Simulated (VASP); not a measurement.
# Ag (I4/mmm) in VASP: further runs

The runs below take Ag through single point, relaxation of cell and atoms, with PBEsol.

Everything below comes from runs of VASP 6.6.1. Logs are shortened: lines on timing, memory, paths and dates and some standing lists are left out, and cuts for length are marked.

**1. The cell of the first run**

The structure is tetragonal, space group I4/mmm (No. 139). The conventional cell has a = 3.080 Å, b = 3.080 Å, c = 2.899 Å, α = 90.00°, β = 90.00°, γ = 90.00°. Within 3.5 Å of Ag (site symmetry 4/mmm) lie 14 Ag at 2.62 to 3.08 Å.

**2. Single point, PBEsol**

INCAR

```
ALGO = Normal
EDIFF = 1E-6
ENCUT = 520
GGA = PS
ISIF = 2
ISMEAR = 0
LASPH = T
LCHARG = F
LREAL = F
LWAVE = F
NBANDS = 12
NELM = 80
PREC = Accurate
SIGMA = 0.1
```

KPOINTS

```
k-points
0
Gamma
  8 8 8
```

POSCAR

```
Ag
1.0
   -1.5400500338      1.5400500338      1.4493745225
    1.5400500338     -1.5400500338      1.4493745225
    1.5400500338      1.5400500338     -1.4493745225
Ag
1
Direct
    0.0000000000      0.0000000000      0.0000000000
```

Potentials or basis: VASP PAW PBE potentials, release 64 (Ag).

On the command line:

```bash
$ cat potpaw_PBE.64/Ag/POTCAR > POTCAR
$ mpirun -np 1 vasp_std > vasp.out
```

OUTCAR:

```text
EDIFF = 1E-6
   ENCUT = 520
   GGA = PS
   ISIF = 2
   ISMEAR = 0
   LASPH = T
   LREAL = F
   NELM = 80
   PREC = Accurate

 ion  position               nearest neighbor table
   1  0.000  0.000  0.000-

  LATTYP: Found a body centered tetragonal cell.
 ALAT       =     3.0801000676
 C/A-ratio  =     0.9411217108

  Lattice vectors:

 A1 = (  -1.5400500338,   1.5400500338,   1.4493745225)
 A2 = (   1.5400500338,  -1.5400500338,   1.4493745225)
 A3 = (   1.5400500338,   1.5400500338,  -1.4493745225)

Analysis of symmetry for initial positions (statically):
=====================================================================
 Subroutine PRICEL returns:
 Original cell was already a primitive cell.

 Routine SETGRP: Setting up the symmetry group for a
 body centered tetragonal supercell.

 Subroutine GETGRP returns: Found 16 space group operations
 (whereof 16 operations were pure point group operations)
 out of a pool of 16 trial point group operations.

The static configuration has the point symmetry D_4h.

Analysis of symmetry for dynamics (positions and initial velocities):
=====================================================================
 Subroutine PRICEL returns:
 Original cell was already a primitive cell.

 Routine SETGRP: Setting up the symmetry group for a
 body centered tetragonal supercell.

 Subroutine GETGRP returns: Found 16 space group operations
 (whereof 16 operations were pure point group operations)
 out of a pool of 16 trial point group operations.

The dynamic configuration has the point symmetry D_4h.

 Subroutine INISYM returns: Found 16 space group operations
 (whereof 16 operations are pure point group operations),
 and found     1 'primitive' translations

----------------------------------------------------------------------------------------

                                     Primitive cell

  volume of cell :      13.7502

  direct lattice vectors                    reciprocal lattice vectors
    -1.540050034  1.540050034  1.449374523     0.000000000  0.324664776  0.344976397
     1.540050034 -1.540050034  1.449374523     0.324664776  0.000000000  0.344976397
     1.540050034  1.540050034 -1.449374523     0.324664776  0.324664776  0.000000000

  length of vectors
     2.616141189  2.616141189  2.616141189     0.473725586  0.473725586  0.459145330

  position of ions in fractional coordinates (direct lattice)
     0.000000000  0.000000000  0.000000000

  ion indices of the primitive-cell ions
   primitive index   ion index
                 1           1

----------------------------------------------------------------------------------------

 KPOINTS: k-points

Automatic generation of k-mesh.
 Grid dimensions read from file:
 generate k-points for:    8    8    8

 Generating k-lattice:

  Cartesian coordinates                     Fractional coordinates (reciprocal lattice)
     0.000000000  0.040583097  0.043122050     0.125000000  0.000000000  0.000000000
     0.040583097  0.000000000  0.043122050     0.000000000  0.125000000  0.000000000
     0.040583097  0.040583097  0.000000000     0.000000000  0.000000000  0.125000000

  Length of vectors
     0.059215698  0.059215698  0.057393166

  Shift w.r.t. Gamma in fractional coordinates (k-lattice)
     0.000000000  0.000000000  0.000000000

 Subroutine IBZKPT returns following result:
 ===========================================

 Found     59 irreducible k-points:

 Following reciprocal coordinates:
            Coordinates               Weight
  0.000000  0.000000  0.000000      1.000000
  0.125000  0.000000  0.000000      8.000000
  0.250000  0.000000  0.000000      8.000000
  0.375000 -0.000000  0.000000      8.000000
  0.500000  0.000000  0.000000      4.000000
  0.125000  0.125000  0.000000      8.000000
[... 16 lines left out ...]
  0.250000  0.125000  0.125000     16.000000
  0.375000  0.125000  0.125000      8.000000
 [... further k-points ...]
   k-points           NKPTS =     59   k-points in BZ     NKDIM =     59   number of bands    NBANDS=     12
   number of dos      NEDOS =    301   number of ions     NIONS =      1
   total plane-waves  NPLWV =   8000
   dimension x,y,z NGX =    20 NGY =   20 NGZ =   20
   dimension x,y,z NGXF=    40 NGYF=   40 NGZF=   40
   ions per type =               1
   NGX,Y,Z   is equivalent  to a cutoff of  12.71, 12.71, 12.71 a.u.
   NGXF,Y,Z  is equivalent  to a cutoff of  25.42, 25.42, 25.42 a.u.
 SYSTEM =  unknown system
   PREC   = accura    normal or accurate (medium, high low for compatibility)
   ISTART =      0    job   : 0-new  1-cont  2-samecut
   ICHARG =      2    charge: 1-file 2-atom 10-const
   ISPIN  =      1    spin polarized calculation?
   LNONCOLLINEAR =      F non collinear calculations
   LSORBIT =      F    spin-orbit coupling
   LASPH  =      T    aspherical Exc in radial PAW
   ENCUT  =  520.0 eV  38.22 Ry    6.18 a.u.   4.86  4.86  4.86*2*pi/ulx,y,z
   NELM   =     80;   NELMIN=  2; NELMDL= -5     # of ELM steps
   EDIFF  = 0.1E-05   stopping-criterion for ELM
   LREAL  =      F    real-space projection
   EDIFFG = 0.1E-04   stopping-criterion for IOM
   NSW    =      0    number of steps for IOM
   IBRION =     -1    ionic relax: 0-MD 1-quasi-New 2-CG
   NFREE  =      0    steps in history (QN), initial steepest desc. (CG)
   ISIF   =      2    stress and relaxation
   ISYM   =      2    0-nonsym 1-usesym 2-fastsym
   POTIM  = 0.5000    time-step for ionic-motion
   TEBEG  =    0.0;   TEEND  =   0.0 temperature during run
   PSTRESS=    0.0 pullay stress
   NELECT =      11.0000    total number of electrons
   NUPDOWN=      -1.0000    fix difference up-down
   EMIN   =  10.00;   EMAX   =-10.00  energy-range for DOS
   EFERMI =   0.00;   METHOD = LEGACY
   ISMEAR =     0;   SIGMA  =   0.10  broadening in eV -4-tet -1-fermi 0-gaus
   EFERMI_NEDOS =   21; number of points for ismear=-14 and -15
   IALGO  =     38    algorithm
   IMIX   =      4    mixing-type and parameters
     AMIX     =   0.40;   BMIX     =  1.00
     AMIX_MAG =   1.60;   BMIX_MAG =  1.00
  volume/ion in A,a.u.               =      13.75        92.79
  Fermi-wavevector in a.u.,A,eV,Ry     =   1.519739  2.871890 31.424100  2.309606
  Thomas-Fermi vector in A             =   2.628684
   LORBIT       =      0    0 simple, 1 ext, 2 COOP (PROOUT), +10 PAW based schemes
   GGA     = PS    functional components
   LHFCALC =     F    Hartree Fock is set to
   AEXX    =    0.0000 exact exchange contribution
   IVDW    =     0    specifies the selected vdW correction
   LEPSILON=     F    determine dielectric tensor
   LRPA    =     F    only Hartree local field effects (RPA)
 non-spin polarized calculation
 Gauss-broadening in eV      SIGMA  =   0.10
  energy-cutoff  :      520.00
  volume of cell :       13.75
 maximum number of plane-waves:       384
   NGX =  9   NGY =  9   NGZ =  9

 number of electron      11.0000003 magnetization

 Free energy of the ion-electron system (eV)
  ---------------------------------------------------
  ext. energy  EPLUGINS =         0.00000000
  ---------------------------------------------------
  free energy    TOTEN  =        -2.92302090 eV

  energy without entropy =       -2.91728471  energy(sigma->0) =       -2.92015280

 E-fermi :  11.8181     XC(G=0): -13.7444

 val. band max:       11.7964133449   @ k =   0.5000   0.1250   0.0000
 cond. band min:      11.8260402761   @ k =  -0.3750   0.3750   0.2500
 fundamental gap:      0.0296269312
 Fermi energy:        11.8180706039

 k-point     1 :       0.0000    0.0000    0.0000
  band No.  band energies     occupation
      1       2.0515      2.00000
      2       5.4950      2.00000
      3       5.9197      2.00000
      4       5.9197      2.00000
      5       7.3846      2.00000
      6       7.8830      2.00000
      7      29.7477      0.00000
      8      29.7477      0.00000
      9      31.0707      0.00000
     10      38.6778      0.00000
     11      38.8185      0.00000
     12      39.6024      0.00000

 k-point     2 :       0.1250    0.0000    0.0000
  band No.  band energies     occupation
      1       2.6612      2.00000
      2       5.4615      2.00000
      3       5.9075      2.00000
      4       6.1682      2.00000
      5       7.4028      2.00000
      6       7.7385      2.00000
      7      29.4674      0.00000
      8      30.2605      0.00000
      9      30.4251      0.00000
     10      35.9307      0.00000
     11      36.9284      0.00000
     12      36.9442      0.00000

 k-point     3 :       0.2500    0.0000    0.0000
  band No.  band energies     occupation
      1       3.8136      2.00000
      2       5.0518      2.00000
      3       6.3153      2.00000
      4       7.2306      2.00000
      5       7.4884      2.00000
      6       7.7024      2.00000
      7      25.8460      0.00000
      8      28.2271      0.00000
      9      31.9159      0.00000
     10      32.7777      0.00000
     11      35.0679      0.00000
     12      36.8234      0.00000

 k-point     4 :       0.3750   -0.0000    0.0000
  band No.  band energies     occupation
      1       3.7810      2.00000
      2       4.6360      2.00000
      3       7.5652      2.00000
      4       7.9519      2.00000
      5       8.5433      2.00000
      6       8.8263      2.00000
      7      20.6498      0.00000
      8      26.1152      0.00000
      9      29.0287      0.00000
     10      33.7211      0.00000
     11      35.3855      0.00000
     12      39.0534      0.00000

 k-point     5 :       0.5000    0.0000    0.0000
  band No.  band energies     occupation
      1       3.5841      2.00000
      2       4.4704      2.00000
      3       7.6117      2.00000
      4       8.1054      2.00000
      5       9.1809      2.00000
      6      11.0916      2.00000
      7      17.5055      0.00000
      8      25.2942      0.00000
      9      27.6191      0.00000
     10      34.3469      0.00000
     11      35.8663      0.00000
     12      38.2180      0.00000

 k-point     6 :       0.1250    0.1250    0.0000
  band No.  band energies     occupation
      1       3.6810      2.00000
      2       5.3318      2.00000
      3       5.5990      2.00000
      4       7.0837      2.00000
      5       7.4132      2.00000
      6       7.7620      2.00000
      7      27.7840      0.00000
      8      28.5260      0.00000
      9      31.5553      0.00000
     10      31.9741      0.00000
     11      35.7581      0.00000
     12      37.7772      0.00000

 k-point     7 :       0.2500    0.1250   -0.0000
  band No.  band energies     occupation
      1       4.1899      2.00000
      2       4.9584      2.00000
      3       6.2974      2.00000
      4       7.3607      2.00000
      5       8.1006      2.00000
      6       9.1001      2.00000
      7      23.2578      0.00000
      8      25.9498      0.00000
      9      28.8433      0.00000
     10      32.9038      0.00000
     11      37.1479      0.00000
     12      37.8947      0.00000

 k-point     8 :       0.3750    0.1250    0.0000
  band No.  band energies     occupation
      1       3.9133      2.00000
      2       4.6439      2.00000
      3       7.2105      2.00000
      4       7.7074      2.00000
      5       8.4896      2.00000
      6      11.9226      0.13928
      7      18.4730      0.00000
      8      24.3620      0.00000
      9      27.0549      0.00000
     10      34.0379      0.00000
     11      37.5185      0.00000
     12      38.1324      0.00000
[... 166 lines left out ...]
 k-point    20 :      -0.3750    0.3750    0.0000
  band No.  band energies     occupation
      1       3.7568      2.00000
      2       5.0713      2.00000
      3       7.1610      2.00000
      4       7.7503      2.00000
      5       8.5139      2.00000
      6       8.5468      2.00000
      7      19.7470      0.00000
      8      26.8504      0.00000
      9      30.6604      0.00000
     10      34.7916      0.00000
     11      36.5648      0.00000
     12      38.1109      0.00000

 k-point    21 :       0.5000    0.5000    0.0000
  band No.  band energies     occupation
      1       3.6100      2.00000
      2       4.9377      2.00000
      3       7.2621      2.00000
      4       7.7412      2.00000
      5       9.1188      2.00000
      6      10.6355      2.00000
      7      16.7886      0.00000
      8      26.1703      0.00000
      9      29.2805      0.00000
     10      35.4227      0.00000
     11      36.7317      0.00000
     12      37.6133      0.00000

 k-point    22 :       0.1250    0.1250    0.1250
  band No.  band energies     occupation
      1       4.7306      2.00000
      2       4.9768      2.00000
      3       5.1877      2.00000
      4       7.5561      2.00000
      5       7.6765      2.00000
      6       9.0532      2.00000
      7      25.3540      0.00000
      8      25.9690      0.00000
      9      26.9839      0.00000
     10      33.1728      0.00000
     11      40.2619      0.00000
     12      41.5739      0.00000

 k-point    23 :       0.2500    0.1250    0.1250
  band No.  band energies     occupation
      1       4.5124      2.00000
      2       4.7192      2.00000
      3       6.2833      2.00000
      4       7.6895      2.00000
      5       7.9356      2.00000
      6      11.7921      1.28672
      7      21.0972      0.00000
      8      23.8296      0.00000
      9      24.3630      0.00000
     10      35.0582      0.00000
     11      40.0354      0.00000
     12      40.5397      0.00000

 k-point    24 :       0.3750    0.1250    0.1250
  band No.  band energies     occupation
      1       4.3120      2.00000
      2       4.5868      2.00000
      3       6.9967      2.00000
      4       7.7150      2.00000
      5       8.0899      2.00000
      6      14.3311      0.00000
      7      17.5819      0.00000
      8      23.3688      0.00000
      9      23.3957      0.00000
     10      35.7876      0.00000
     11      39.6766      0.00000
     12      40.0990      0.00000

 [... further k-points ...]
[... 5 lines left out ...]
  --------------------------------------------------------------------------------------
  -------------------------------------------------------------------------------------
  Total        3.4481128      3.4481128      3.4157254      0.0000000      0.0000000      0.0000000
  in kB      401.7739434    401.7739434    398.0001691      0.0000000      0.0000000      0.0000000
  external PRESSURE =     400.5160186 kB  Pullay stress =       0.0000000 kB

 VOLUME and BASIS-vectors are now :
 -----------------------------------------------------------------------------
  energy-cutoff  :      520.00
  volume of cell :       13.75
      direct lattice vectors                 reciprocal lattice vectors
    -1.540050034  1.540050034  1.449374523     0.000000000  0.324664776  0.344976397
     1.540050034 -1.540050034  1.449374523     0.324664776  0.000000000  0.344976397
     1.540050034  1.540050034 -1.449374523     0.324664776  0.324664776  0.000000000

 POSITION                                       TOTAL-FORCE (eV/Angst)
 -----------------------------------------------------------------------------------
      0.00000      0.00000      0.00000         0.000000      0.000000     -0.000000
 -----------------------------------------------------------------------------------
    total drift:                               -0.000000     -0.000000      0.000000

  FREE ENERGIE OF THE ION-ELECTRON SYSTEM (eV)
  ---------------------------------------------------
  free  energy   TOTEN  =        -2.9230208968 eV

  energy  without entropy=       -2.9172847072  energy(sigma->0) =       -2.92015280
```

Run time: 6.6 s. Hardware: 1 thread of Intel Xeon Platinum 8259CL at 2.50GHz (Skylake/Cascade Lake), shared host; peak memory 0.13 GiB.

Results:

```
Free energy : -2.9230 eV
Pressure    : 40.1 GPa
```

Caveat: the k points lie up to 0.37 Å⁻¹ apart; the PAW data sets were made with another functional, which shifts forces and pressure a little.

**3. Relaxation of cell and atoms, PBEsol**

INCAR

```
SYSTEM = Ag
PREC = Accurate ; ENCUT = 600
EDIFF = 1E-6 ; ISMEAR = 0
SIGMA = 0.1 ; LREAL = .FALSE.
LASPH = .TRUE. ; NELM = 80
ALGO = Normal ; ISIF = 3
LWAVE = .FALSE. ; LCHARG = .FALSE.
GGA = PS ; IBRION = 2
NSW = 80 ; EDIFFG = -0.05
```

KPOINTS

```
regular mesh
0
G
  10 10 10
  0 0 0
```

POSCAR is that of step 2.

Potentials or basis: VASP PAW PBE potentials, release 64 (Ag).

On the command line:

```bash
$ cat potpaw_PBE.64/Ag/POTCAR > POTCAR
$ mpirun -np 1 vasp_std > vasp.out
```

It took 51 s on 1 thread of Intel Xeon Platinum 8259CL at 2.50GHz (Skylake/Cascade Lake), shared host; peak memory 0.16 GiB.

It converged, with:

* Free energy: -3.2546 eV
* Relaxed volume: 16.76 Å³/atom
* Relaxed cell: a = 2.801 Å, b = 2.801 Å, c = 2.801 Å, α = 106.42°, β = 106.42°, γ = 115.76°
* Space group after relaxing (to 0.05 Å): I4/mmm (No. 139)
* Energy gained by relaxing: 304.9 meV/atom
* Ionic steps: 9
* Pressure after relaxing: 0.3 GPa

Stress tensor (GPa, compression positive):
```
0.41 0.00 0.00
0.00 0.41 0.00
0.00 0.00 0.23
```

The path:
```csv
step,energy change (eV),largest force (eV/Å),pressure (GPa),volume (Å³)
1,0.0000,0.0000,39.40,13.75
2,-0.0193,0.0000,-13.78,21.64
3,-0.2986,0.0000,-1.08,16.94
4,-0.2991,0.0000,-0.44,16.83
5,-0.2992,0.0000,0.05,16.76
6,-0.3008,0.0000,0.09,16.76
7,-0.3043,0.0000,0.24,16.77
8,-0.2997,0.0000,0.82,16.74
9,-0.3049,0.0000,0.35,16.76
```

Final structure:
```cif
data_structure
_symmetry_space_group_name_H-M 'P 1'
_symmetry_Int_Tables_number 1
_cell_length_a 2.8011
_cell_length_b 2.8011
_cell_length_c 2.8011
_cell_angle_alpha 106.420
_cell_angle_beta 106.420
_cell_angle_gamma 115.763
_cell_volume 16.76
loop_
_atom_site_label
_atom_site_type_symbol
_atom_site_fract_x
_atom_site_fract_y
_atom_site_fract_z
_atom_site_occupancy
Ag1 Ag 0.00000 0.00000 0.00000 1
```

Levels at points of the mesh, in eV from the Fermi level:
```tsv
k point	band 2	band 3	band 4	band 5	band 6	band 7	band 8	band 9
(0.00, 0.00, 0.00)	-5.32	-4.70	-4.70	-4.03	-3.31	17.16	17.16	19.67
(0.50, 0.00, 0.00)	-5.96	-3.68	-3.08	-2.55	0.11	4.73	12.81	13.74
(0.50, 0.50, 0.00)	-5.29	-4.14	-3.63	-2.61	-0.64	3.46	14.72	16.64
(0.50, 0.50, 0.50)	-6.48	-2.83	-2.83	-2.67	5.76	5.76	9.42	11.87
```

Caveat: the volume moved by over 15 % at a fixed basis, so the end points are rough; the PAW data sets were made with another functional, which shifts forces and pressure a little.
